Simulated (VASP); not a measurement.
## Sb2S3: relaxation of cell and atoms with PBE

The system is Sb2S3.

```
Sb S
1.0
    11.80012    0.00000    0.00000
     0.00000    3.84473    0.00000
     0.00000    0.00000   11.36714
Sb S
8 12
Cartesian
  10.1168 2.8835 5.2924
  1.6833 0.9612 6.0748
  7.5833 0.9612 10.9759
  4.2168 2.8835 0.3912
  11.4100 0.9612 1.9675
  0.3901 2.8835 9.3997
  6.2901 2.8835 7.6510
  5.5100 0.9612 3.7161
  10.3360 2.8835 0.6987
  1.4641 0.9612 10.6684
  7.3641 0.9612 6.3823
  4.4360 2.8835 4.9848
  0.5728 2.8835 4.3108
  11.2273 0.9612 7.0564
  5.3273 0.9612 9.9944
  6.4729 2.8835 1.3728
  3.5430 0.9612 2.1432
  8.2571 2.8835 9.2239
  2.3571 2.8835 7.8268
  9.4430 0.9612 3.5403
```

* Program: VASP 6.6.1
* Task: relaxation of cell and atoms
* Functional: PBE
* Potentials or basis: VASP PAW PBE potentials, release 64 (Sb, S)
* Cutoff: 500 eV
* k mesh: 2 × 6 × 2
* Occupations: gaussian, width 0.02 eV
* Spin: no spin polarisation
* Dipole correction: no
* Further INCAR settings: ALGO = Normal; EDIFF = 1e-07; IBRION = 2; EDIFFG = -0.02; NSW = 70; ISIF = 3

The relaxed volume is 26.26 Å³/atom and the relaxed cell is a = 12.078 Å, b = 3.869 Å, c = 11.238 Å, α = 90.00°, β = 90.00°, γ = 90.00°. The space group after relaxing (to 0.1 Å) is Pnma (No. 62) and the energy gained by relaxing is 3.3 meV/atom. The ionic steps are 15. The pressure after relaxing is 0.0 GPa, the largest force after relaxing is 0.018 eV/Å and the band gap on the k mesh is 1.32 eV (least direct gap 1.41 eV).

Forces in eV/Å, atoms in the order of the input:
```
Sb   0.017  0.000  0.004
Sb  -0.017  0.000 -0.004
Sb  -0.017  0.000  0.004
Sb   0.017  0.000 -0.004
Sb  -0.012  0.000  0.000
Sb   0.012  0.000  0.000
Sb   0.012  0.000  0.000
Sb  -0.012  0.000  0.000
S   -0.010  0.000 -0.006
S    0.010  0.000  0.006
S    0.010  0.000 -0.006
S   -0.010  0.000  0.006
S    0.008  0.000  0.015
S   -0.008  0.000 -0.015
S   -0.008  0.000  0.015
S    0.008  0.000 -0.015
S    0.001  0.000  0.009
S   -0.001  0.000 -0.009
S   -0.001  0.000  0.009
S    0.001  0.000 -0.009
```

Stress tensor (GPa, compression positive):
```
 0.04  0.00  0.00
 0.00  0.07  0.00
 0.00  0.00 -0.03
```

Step by step:
```csv
step,energy change (eV),largest force (eV/Å),pressure (GPa),volume (Å³)
1,0.0000,0.2624,1.27,515.71
2,-0.0120,0.2262,-1.07,531.05
3,-0.0446,0.0671,-0.03,523.86
4,-0.0477,0.0691,-0.02,523.82
5,-0.0529,0.0740,0.01,523.70
6,-0.0533,0.0947,0.02,523.65
7,-0.0558,0.0779,0.01,523.79
8,-0.0595,0.0844,-0.01,524.23
9,-0.0619,0.0399,0.02,524.27
10,-0.0626,0.0441,0.05,524.31
11,-0.0638,0.0266,-0.05,525.16
12,-0.0640,0.0337,-0.12,525.66
13,-0.0649,0.0276,-0.08,525.48
14,-0.0661,0.0232,0.03,524.94
15,-0.0665,0.0178,0.02,525.11
```

Final structure:
```yaml
crystal:
  lattice:
    - [12.07807, 0.00000, 0.00000]
    - [0.00000, 3.86855, 0.00000]
    - [0.00000, 0.00000, 11.23849]
  atoms:
    - { symbol: Sb, position: [0.85824, 0.75000, 0.46673] }
    - { symbol: Sb, position: [0.14176, 0.25000, 0.53327] }
    - { symbol: Sb, position: [0.64176, 0.25000, 0.96673] }
    - { symbol: Sb, position: [0.35824, 0.75000, 0.03327] }
    - { symbol: Sb, position: [0.96659, 0.25000, 0.17252] }
    - { symbol: Sb, position: [0.03341, 0.75000, 0.82748] }
    - { symbol: Sb, position: [0.53341, 0.75000, 0.67252] }
    - { symbol: Sb, position: [0.46659, 0.25000, 0.32748] }
    - { symbol: S, position: [0.87612, 0.75000, 0.05790] }
    - { symbol: S, position: [0.12388, 0.25000, 0.94210] }
    - { symbol: S, position: [0.62388, 0.25000, 0.55790] }
    - { symbol: S, position: [0.37612, 0.75000, 0.44210] }
    - { symbol: S, position: [0.04519, 0.75000, 0.37489] }
    - { symbol: S, position: [0.95481, 0.25000, 0.62511] }
    - { symbol: S, position: [0.45481, 0.25000, 0.87489] }
    - { symbol: S, position: [0.54519, 0.75000, 0.12511] }
    - { symbol: S, position: [0.30013, 0.25000, 0.18771] }
    - { symbol: S, position: [0.69987, 0.75000, 0.81229] }
    - { symbol: S, position: [0.19987, 0.75000, 0.68771] }
    - { symbol: S, position: [0.80013, 0.25000, 0.31229] }
```

Levels at points of the mesh, in eV from the valence-band top:
| k point | band 53 | band 54 | band 55 | band 56 | band 57 | band 58 | band 59 | band 60 |
| --- | --- | --- | --- | --- | --- | --- | --- | --- |
| (0.00, 0.00, 0.00) | -0.20 | -0.12 | -0.08 | -0.02 | 1.54 | 1.61 | 1.69 | 1.81 |
| (0.50, 0.00, 0.00) | -0.15 | -0.15 | 0.00 | 0.00 | 1.54 | 1.54 | 1.85 | 1.85 |
| (0.00, 0.50, 0.00) | -0.54 | -0.54 | -0.21 | -0.21 | 2.28 | 2.28 | 2.38 | 2.38 |
| (0.50, 0.50, 0.00) | -0.38 | -0.38 | -0.38 | -0.38 | 2.30 | 2.30 | 2.30 | 2.30 |
| (0.00, 0.00, 0.50) | -0.16 | -0.16 | -0.09 | -0.09 | 1.32 | 1.32 | 2.10 | 2.10 |
| (0.50, 0.00, 0.50) | -0.25 | -0.25 | -0.23 | -0.23 | 1.36 | 1.36 | 2.09 | 2.09 |
| (0.00, 0.50, 0.50) | -0.75 | -0.75 | -0.52 | -0.52 | 1.95 | 1.95 | 2.22 | 2.22 |
| (0.50, 0.50, 0.50) | -0.72 | -0.72 | -0.72 | -0.72 | 2.17 | 2.17 | 2.17 | 2.17 |

Wall time 59 min on 1 thread of Intel(R) Xeon(R) 6975P-C (Granite Rapids) (shared host), peak memory 0.73 GiB.

Caveat: spin-orbit coupling is left out, which moves the levels of the heavy elements. A k mesh can miss the band edges.
